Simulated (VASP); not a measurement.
# LaNbO (P4/nmm) in VASP: a series of runs

LaNbO is run at these levels: PBE; tasks: relaxation of cell and atoms.

Everything below comes from runs of VASP 6.6.1. Logs are shortened: lines on timing, memory, paths and dates and some standing lists are left out, and cuts for length are marked.

## Step 1: The cell of the first run

Symmetry: P4/nmm, No. 129, tetragonal system. The conventional cell has a = 3.611 Å, b = 3.611 Å, c = 8.376 Å, α = 90.00°, β = 90.00°, γ = 90.00°. Within 3.8 Å of La (site symmetry 4mm) lie 5 O at 2.55 to 2.72 Å and 5 Nb at 3.39 to 3.42 Å and 8 La at 3.61 to 3.73 Å. Within 3.0 Å of Nb (site symmetry 4mm) lie 1 O at 2.27 Å and 4 Nb at 2.79 Å. Within 3.0 Å of O (site symmetry 4mm) lie 1 Nb at 2.27 Å and 5 La at 2.55 to 2.72 Å.

## Step 2: Relaxation of cell and atoms, PBE

Input file INCAR:

```
SYSTEM = LaNbO
  PREC = Accurate
  ENCUT = 600
  EDIFF = 1E-6
  ISMEAR = 0
  SIGMA = 0.1
  LREAL = .FALSE.
  LASPH = .TRUE.
  NELM = 60
  ALGO = Normal
  ISIF = 3
  LWAVE = .FALSE.
  LCHARG = .FALSE.
  GGA = PE
  IBRION = 2
  NSW = 100
  EDIFFG = -0.01
```

Input file KPOINTS:

```
regular mesh
0
G
  8 8 4
  0 0 0
```

Input file POSCAR:

```
LaNbO
1.0
    3.6114563261      0.0000000000      0.0000000000
    0.0000000000      3.6114563261      0.0000000000
    0.0000000000      0.0000000000      8.3764138722
La Nb O
2 2 2
Direct
    0.5000000000      0.0000000000      0.8379421784
    0.0000000000      0.5000000000      0.1620578216
    0.0000000000      0.5000000000      0.5668554636
    0.5000000000      0.0000000000      0.4331445364
    0.0000000000      0.5000000000      0.8374688557
    0.5000000000      0.0000000000      0.1625311443
```

Potentials or basis: VASP PAW PBE potentials, release 64 (La, Nb_sv, O).

Started as:

```console
$ cat potpaw_PBE.64/La/POTCAR potpaw_PBE.64/Nb_sv/POTCAR potpaw_PBE.64/O/POTCAR > POTCAR
$ mpirun -np 1 vasp_std > vasp.out
```

OUTCAR:

```text
SYSTEM = LaNbO
   PREC = Accurate
   ENCUT = 600
   EDIFF = 1E-6
   ISMEAR = 0
   LREAL = .FALSE.
   LASPH = .TRUE.
   NELM = 60
   ISIF = 3
   GGA = PE
   IBRION = 2
   NSW = 100
   EDIFFG = -0.01

 ion  position               nearest neighbor table
   1  0.500  0.000  0.838-   5 2.55   5 2.55   5 2.55   5 2.55   6 2.72
   2  0.000  0.500  0.162-   6 2.55   6 2.55   6 2.55   6 2.55   5 2.72
   3  0.000  0.500  0.567-   5 2.27   4 2.79   4 2.79   4 2.79   4 2.79
   4  0.500  0.000  0.433-   6 2.27   3 2.79   3 2.79   3 2.79   3 2.79
   5  0.000  0.500  0.837-   3 2.27   1 2.55   1 2.55   1 2.55   1 2.55   2 2.72
   6  0.500  0.000  0.163-   4 2.27   2 2.55   2 2.55   2 2.55   2 2.55   1 2.72

  LATTYP: Found a simple tetragonal cell.
 ALAT       =     3.6114563261
 C/A-ratio  =     2.3194005730

  Lattice vectors:

 A1 = (   3.6114563261,   0.0000000000,   0.0000000000)
 A2 = (   0.0000000000,   3.6114563261,   0.0000000000)
 A3 = (   0.0000000000,   0.0000000000,   8.3764138722)

Analysis of symmetry for initial positions (statically):
=====================================================================
 Subroutine PRICEL returns:
 Original cell was already a primitive cell.

 Routine SETGRP: Setting up the symmetry group for a
 simple tetragonal supercell.

 Subroutine GETGRP returns: Found 16 space group operations
 (whereof  8 operations were pure point group operations)
 out of a pool of 16 trial point group operations.

The static configuration has the point symmetry D_2d.
 The point group associated with its full space group is D_4h.

Analysis of symmetry for dynamics (positions and initial velocities):
=====================================================================
 Subroutine PRICEL returns:
 Original cell was already a primitive cell.

 Routine SETGRP: Setting up the symmetry group for a
 simple tetragonal supercell.

 Subroutine GETGRP returns: Found 16 space group operations
 (whereof  8 operations were pure point group operations)
 out of a pool of 16 trial point group operations.

The dynamic configuration has the point symmetry D_2d.
 The point group associated with its full space group is D_4h.

 Subroutine INISYM returns: Found 16 space group operations
 (whereof  8 operations are pure point group operations),
 and found     1 'primitive' translations

----------------------------------------------------------------------------------------

                                     Primitive cell

  volume of cell :     109.2504

[... 106 lines left out ...]
   PSTRESS=    0.0 pullay stress
   NELECT =      60.0000    total number of electrons
   NUPDOWN=      -1.0000    fix difference up-down
   EMIN   =  10.00;   EMAX   =-10.00  energy-range for DOS
   EFERMI =   0.00;   METHOD = LEGACY
   ISMEAR =     0;   SIGMA  =   0.10  broadening in eV -4-tet -1-fermi 0-gaus
   EFERMI_NEDOS =   21; number of points for ismear=-14 and -15
   IALGO  =     38    algorithm
   IMIX   =      4    mixing-type and parameters
     AMIX     =   0.40;   BMIX     =  1.00
     AMIX_MAG =   1.60;   BMIX_MAG =  1.00
  volume/ion in A,a.u.               =      18.21       122.88
  Fermi-wavevector in a.u.,A,eV,Ry     =   1.340657  2.533474 24.454578  1.797361
  Thomas-Fermi vector in A             =   2.468952
   LORBIT       =      0    0 simple, 1 ext, 2 COOP (PROOUT), +10 PAW based schemes
   GGA     = PE    functional components
   LHFCALC =     F    Hartree Fock is set to
   AEXX    =    0.0000 exact exchange contribution
   IVDW    =     0    specifies the selected vdW correction
   LEPSILON=     F    determine dielectric tensor
   LRPA    =     F    only Hartree local field effects (RPA)
 conjugate gradient relaxation of ions
 non-spin polarized calculation
 Gauss-broadening in eV      SIGMA  =   0.10
  energy-cutoff  :      600.00
  volume of cell :      109.25
 maximum number of plane-waves:      3684
 NGX is ok and might be reduce to    30
   NGX = 15   NGY = 15   NGZ = 33

--------------------------------------- Ionic step        1  -------------------------------------------

 number of electron      59.9999997 magnetization

 Free energy of the ion-electron system (eV)
  ---------------------------------------------------
  ext. energy  EPLUGINS =         0.00000000
  ---------------------------------------------------
  free energy    TOTEN  =       -50.56959637 eV

  energy without entropy =      -50.55214582  energy(sigma->0) =      -50.56087109

------------------------ aborting loop because EDIFF is reached ----------------------------------------

  FORCE on cell =-STRESS in cart. coord.  units (eV):
  Direction    XX          YY          ZZ          XY          YZ          ZX
  --------------------------------------------------------------------------------------
  -------------------------------------------------------------------------------------
  Total       -0.2709269     -0.2709269      0.1390864      0.0000000      0.0000000      0.0000000
  in kB       -3.9731949     -3.9731949      2.0397282      0.0000000      0.0000000      0.0000000
  external PRESSURE =      -1.9688872 kB  Pullay stress =       0.0000000 kB
[... 307 lines left out ...]
--------------------------------------- Ionic step        9  -------------------------------------------

 number of electron      59.9999998 magnetization

 Free energy of the ion-electron system (eV)
  ---------------------------------------------------
  ext. energy  EPLUGINS =         0.00000000
  ---------------------------------------------------
  free energy    TOTEN  =       -50.57247998 eV

  energy without entropy =      -50.55626884  energy(sigma->0) =      -50.56437441

 E-fermi :  10.1781     XC(G=0): -11.3265

 val. band max:       10.1489944280   @ k =   0.1250   0.0000   0.5000
 cond. band min:      10.1855742140   @ k =   0.2500   0.0000   0.5000
 fundamental gap:      0.0365797860
 Fermi energy:        10.1781435657

 k-point     1 :       0.0000    0.0000    0.0000
  band No.  band energies     occupation
      1     -44.5417      2.00000
      2     -44.2741      2.00000
      3     -22.5221      2.00000
      4     -22.3701      2.00000
      5     -20.7365      2.00000
      6     -20.7365      2.00000
[... 925 lines left out ...]
     35      12.2589      0.00000
     36      12.2589      0.00000

 [... further k-points ...]

------------------------ aborting loop because EDIFF is reached ----------------------------------------

  FORCE on cell =-STRESS in cart. coord.  units (eV):
  Direction    XX          YY          ZZ          XY          YZ          ZX
  --------------------------------------------------------------------------------------
  -------------------------------------------------------------------------------------
  Total       -0.0324765     -0.0324765     -0.0101420      0.0000000      0.0000000      0.0000000
  in kB       -0.4762287     -0.4762287     -0.1487208      0.0000000      0.0000000      0.0000000
  external PRESSURE =      -0.3670594 kB  Pullay stress =       0.0000000 kB
[... 21 lines left out ...]
  FREE ENERGIE OF THE ION-ELECTRON SYSTEM (eV)
  ---------------------------------------------------
  free  energy   TOTEN  =       -50.5724799793 eV

  energy  without entropy=      -50.5562688415  energy(sigma->0) =      -50.56437441

 reached required accuracy - stopping structural energy minimisation
```

OSZICAR:

```text
N       E                     dE             d eps       ncg     rms          rms(c)
DAV:   1     0.924699656304E+03    0.92470E+03   -0.27593E+04  3352   0.280E+03
DAV:   2     0.174805553193E+03   -0.74989E+03   -0.72211E+03  4280   0.574E+02
DAV:   3    -0.144652540267E+02   -0.18927E+03   -0.18573E+03  5592   0.322E+02
[... 86 lines left out ...]
DAV:   2    -0.505725283183E+02   -0.11445E-03   -0.34771E-03  5800   0.641E-01    0.460E-02
DAV:   3    -0.505724978982E+02    0.30420E-04   -0.31985E-04  5984   0.152E-01    0.264E-02
DAV:   4    -0.505724823095E+02    0.15589E-04   -0.76581E-05  6156   0.629E-02    0.118E-02
DAV:   5    -0.505724803927E+02    0.19168E-05   -0.19680E-05  5320   0.296E-02    0.602E-03
DAV:   6    -0.505724799793E+02    0.41335E-06   -0.20676E-06  2880   0.173E-02
   9 F= -.50572480E+02 E0= -.50564374E+02  d E =-.187073E-03
```

Wall time 26 min (1 thread of Intel Xeon 8259CL, shared host); peak memory 0.41 GiB.

Results:

* Free energy: -50.5725 eV
* Energy gained by relaxing: 0.5 meV/atom
* Ionic steps: 9
* Pressure after relaxing: 0.0 GPa
* Largest force after relaxing: 0.007 eV/Å
* Band gap on the k mesh: zero (bands 30 and 31 overlap by 0.73 eV)

Forces in eV/Å, atoms in the order of the input:
```
La   0.000  0.000  0.000
La   0.000  0.000  0.000
Nb   0.000  0.000  0.001
Nb   0.000  0.000 -0.001
O    0.000  0.000  0.007
O    0.000  0.000 -0.007
```

Step by step:
```
step  energy change (eV)  largest force (eV/Å)  pressure (GPa)  volume (Å³)
   1              0.0000                0.0833           -0.20       109.25
   2             -0.0014                0.0543            0.28       108.90
   3             -0.0014                0.0472            0.40       108.80
   4             -0.0024                0.0366            0.22       109.00
   5             -0.0027                0.0286           -0.05       109.28
   6             -0.0027                0.0224           -0.01       109.22
   7             -0.0027                0.0243            0.01       109.20
   8             -0.0028                0.0171            0.00       109.22
   9             -0.0029                0.0070           -0.04       109.26
```

Final structure:
```
La Nb O
1.0
     3.60274    0.00000    0.00000
     0.00000    3.60274    0.00000
     0.00000    0.00000    8.41777
La Nb O
2 2 2
Direct
  0.50000 0.00000 0.83627
  0.00000 0.50000 0.16373
  0.00000 0.50000 0.56735
  0.50000 0.00000 0.43265
  0.00000 0.50000 0.83851
  0.50000 0.00000 0.16149
```

Levels at points of the mesh, in eV from the Fermi level:
| k point | band 27 | band 28 | band 29 | band 30 | band 31 | band 32 | band 33 | band 34 |
| --- | --- | --- | --- | --- | --- | --- | --- | --- |
| (0.00, 0.00, 0.00) | -1.59 | -1.02 | -0.57 | -0.44 | 0.75 | 0.75 | 0.94 | 0.94 |
| (0.50, 0.00, 0.00) | -0.92 | -0.92 | -0.61 | -0.61 | 1.17 | 1.17 | 1.98 | 1.98 |
| (0.50, 0.50, 0.00) | -1.33 | -1.33 | -1.03 | -1.03 | 0.23 | 0.23 | 1.82 | 1.82 |
| (0.00, 0.00, 0.50) | -1.45 | -1.43 | -0.57 | 0.29 | 0.40 | 0.40 | 1.13 | 1.13 |
| (0.50, 0.00, 0.50) | -0.98 | -0.98 | -0.14 | -0.14 | 1.45 | 1.45 | 2.04 | 2.04 |
| (0.50, 0.50, 0.50) | -1.28 | -1.28 | 0.07 | 0.07 | 0.71 | 0.71 | 1.21 | 1.21 |

Caveat: spin-orbit coupling is left out, which moves the levels of the heavy elements.

## Step 3: Relaxation of cell and atoms, PBE

This run uses another cell than the first one, of 18.25 Å³/atom.

Input file INCAR:

```
SYSTEM = LaNbO
ALGO = Normal
EDIFF = 1E-7
EDIFFG = -0.001
ENCUT = 600
GGA = PE
IBRION = 2
ISIF = 3
ISMEAR = 0
LASPH = .TRUE.
LCHARG = .FALSE.
LREAL = .FALSE.
LWAVE = .FALSE.
NELM = 100
NSW = 80
PREC = Accurate
SIGMA = 0.1
```

Input file KPOINTS:

```
k-points
0
G
  8 8 4
  0 0 0
```

Input file POSCAR:

```
LaNbO
1.0
    3.6047233297      0.0000000000      0.0000000000
    0.0000000000      3.6047233297      0.0000000000
    0.0000000000      0.0000000000      8.4253155988
La Nb O
2 2 2
Direct
    0.5000000000      0.0000000000      0.8362831889
    0.0000000000      0.5000000000      0.1637168111
    0.0000000000      0.5000000000      0.5673950101
    0.5000000000      0.0000000000      0.4326049899
    0.0000000000      0.5000000000      0.8384693334
    0.5000000000      0.0000000000      0.1615306666
```

Potentials or basis: VASP PAW PBE potentials, release 64 (La, Nb_sv, O).

Started as:

```console
$ cat potpaw_PBE.64/La/POTCAR potpaw_PBE.64/Nb_sv/POTCAR potpaw_PBE.64/O/POTCAR > POTCAR
$ mpirun -np 1 vasp_std > vasp.out
```

It took 34 min on 1 thread of Intel Xeon 8259CL, shared host; peak memory 0.41 GiB.

It converged, with:

* Free energy: -50.5728 eV
* Relaxed volume: 18.20 Å³/atom
* Relaxed cell: a = 3.602 Å, b = 3.602 Å, c = 8.419 Å, α = 90.00°, β = 90.00°, γ = 90.00°
* Space group after relaxing (to 0.1 Å): P4/nmm (No. 129)
* Energy gained by relaxing: 0.0 meV/atom
* Ionic steps: 13
* Pressure after relaxing: 0.0 GPa
* Band gap on the k mesh: zero (bands 30 and 31 overlap by 0.73 eV)

Step by step:
```
step  energy change (eV)  largest force (eV/Å)  pressure (GPa)  volume (Å³)
   1              0.0000                0.0108           -0.31       109.48
   2              0.0001                0.0126            0.37       108.93
   3             -0.0002                0.0086            0.00       109.23
   4             -0.0002                0.0084            0.00       109.22
   5             -0.0002                0.0084            0.01       109.22
   6             -0.0003                0.0067            0.01       109.22
   7             -0.0003                0.0070            0.01       109.22
   8             -0.0003                0.0030           -0.01       109.24
   9             -0.0003                0.0020           -0.02       109.24
  10             -0.0003                0.0029           -0.02       109.24
  11             -0.0003                0.0037           -0.02       109.24
  12             -0.0003                0.0018            0.00       109.22
  13             -0.0003                0.0008            0.00       109.23
```

Final structure:
```
La Nb O
1.0
     3.60193    0.00000    0.00000
     0.00000    3.60193    0.00000
     0.00000    0.00000    8.41898
La Nb O
2 2 2
Direct
  0.50000 0.00000 0.83628
  0.00000 0.50000 0.16372
  0.00000 0.50000 0.56739
  0.50000 0.00000 0.43261
  0.00000 0.50000 0.83874
  0.50000 0.00000 0.16126
```

Levels at points of the mesh, in eV from the Fermi level:
```csv
k point,band 26,band 27,band 28,band 29,band 30,band 31,band 32,band 33,band 34,band 35
"(0.00, 0.00, 0.00)",-3.05,-1.59,-1.02,-0.56,-0.44,0.75,0.75,0.93,0.93,1.28
"(0.50, 0.00, 0.00)",-2.47,-0.92,-0.92,-0.61,-0.61,1.17,1.17,1.99,1.99,2.00
"(0.50, 0.50, 0.00)",-1.56,-1.33,-1.33,-1.03,-1.03,0.23,0.23,1.82,1.82,1.99
"(0.00, 0.00, 0.50)",-3.01,-1.46,-1.43,-0.56,0.29,0.40,0.40,1.12,1.12,1.37
"(0.50, 0.00, 0.50)",-2.56,-0.98,-0.98,-0.14,-0.14,1.45,1.45,2.04,2.04,2.08
"(0.50, 0.50, 0.50)",-2.04,-1.28,-1.28,0.06,0.06,0.71,0.71,1.21,1.21,2.03
```

Caveat: spin-orbit coupling is left out, which moves the levels of the heavy elements.

The gap in the log of VASP goes by the Fermi energy; the results here count the filled bands.